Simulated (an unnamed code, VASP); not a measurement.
## Two plane-wave programs on Cu

Contents of INCAR:

```
SYSTEM = Cu
PREC = Accurate
ENCUT = 520
EDIFF = 1E-6
ISMEAR = 0
SIGMA = 0.15
LREAL = .False.
LASPH = .True.
NELM = 60
ALGO = Fast
ISIF = 2
LWAVE = .False.
LCHARG = .False.
GGA = PS
NBANDS = 18
```

KPOINTS

```
Automatic mesh
0
Gamma
  20 20 18
  0 0 0
```

Contents of POSCAR:

```
Cu
1.0
    1.2815029451     -4.1772371477      0.0000000000
    1.2815029451      4.1772371477      0.0000000000
    0.0000000000      0.0000000000      2.4675572805
Cu
2
Direct
    0.1338543804      0.8661456196      0.2500000000
    0.8661456196      0.1338543804      0.7500000000
```

Input for the unnamed code:

```yaml
crystal:
  lattice:
    - [1.2815029451, -4.1772371477, 0.0]
    - [1.2815029451, 4.1772371477, 0.0]
    - [0.0, 0.0, 2.4675572805]
  atoms:
    - { symbol: Cu, position: [0.1338543804, 0.8661456196, 0.25] }
    - { symbol: Cu, position: [0.8661456196, 0.1338543804, 0.75] }
basis:
  ecutwfc: 520.0
kpoints:
  mp_grid: { grid: [20, 20, 18] }
hamiltonian:
  xc: pbesol
  pseudopotentials: { kind: paw, paw: { folder: soft_1 } }
scf:
  occupations: { method: gaussian, width: 0.15 }
output:
  forces: true
  stress: true
  eigenvalues: true
  write_density: true
  write_potential: true
  elf: true
  volumetric_format: npy
```

Change from the starting cell: normal strain along x +0.0550, normal strain along y +0.0550.

Alike in both runs: task single point; functional PBEsol; k mesh 20 × 20 × 18; occupations gaussian, width 0.15 eV; no spin polarisation.

|  | VASP | unnamed code |
| --- | --- | --- |
| version | VASP 6.6.1 | unnamed code |
| potentials or method | VASP PAW PBE potentials, release 64 (Cu) | scalar-relativistic, plane waves, PAW |
| plane-wave cutoff (eV) | 520 | 520 |
| valence electrons in the cell | 22 | 38 |

VASP gave:

```
gap on the k mesh at the Fermi level (eV)                     : none
pressure (GPa)                                                : -11.1
traceless stress, the component that is largest in VASP (GPa) : 5.09
rms of the force components (eV/Å)                            : 0.069
```

Problem. Estimate the unnamed code's values.

Solution. gap on the k mesh at the Fermi level (eV): none; pressure (GPa): -11.9; traceless stress, the component that is largest in VASP (GPa): 5.04; rms of the force components (eV/Å): 0.072.

VASP's potentials were made for PBE, not for PBEsol, and the unnamed code warns of the same on its side. Atom by atom the forces differ by 0.002 eV/Å (rms over components). A gap of «none» marks a metal or a gap that the smearing closes. With one functional, cell and mesh, what is left measures potentials, basis and numerics. VASP's potentials hold 22 valence electrons a cell and the unnamed code's 38, so a difference there can come from the potentials and not from the codes.

Run times:

- unnamed code: 59 s of wall time on 2 threads of an Arm Neoverse N1, started by `dft run input.yaml --threads 2 --pin off --max-ram 4096MiB --backend cpu --events-out ev --progress --plain --runs-dir out`.

Each run was timed once on a host shared with other jobs, which can slow it. A time includes anything else that the run computed. The unnamed code was a development build. These times show the scale of the cost.
